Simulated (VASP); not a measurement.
Crystal: W.

```
W
1.0
     0.00000    2.01824    2.01824
     2.01824    0.00000    2.01824
     2.01824    2.01824    0.00000
W
1
Direct
  0.00000 0.00000 0.00000
```

This isn't the form of W at room conditions, which is bcc.

Base run:

```yaml
Program: VASP 6.6.1
Functional: PBE
Potentials_or_basis: VASP PAW PBE potentials, release 64 (W_sv)
Cutoff: 520 eV
k_mesh: 8 × 8 × 8
Occupations: fermi-dirac, width 0.05 eV
Spin: no spin polarisation
```

Its results: band gap on the k mesh zero (bands 7 and 8 overlap by 3.60 eV); pressure 1.1 GPa.

**Question.** The run is repeated on the same cell with these changes: k mesh from 8 × 8 × 8 to 22 × 22 × 22. What comes out?

**Answer.** Band gap on the k mesh zero (bands 7 and 8 overlap by 3.59 eV); pressure 0.4 GPa.

Caveats: spin-orbit coupling is left out, which moves the levels of the heavy elements.

Cost: of two timed runs behind this, the shorter took 7.9 s of wall time and the longer 85 s, on one MPI rank of Intel Xeon 8259CL. Launch command: `mpirun -np 1 vasp_std > vasp.out`. The hosts were shared, so the times are rough.
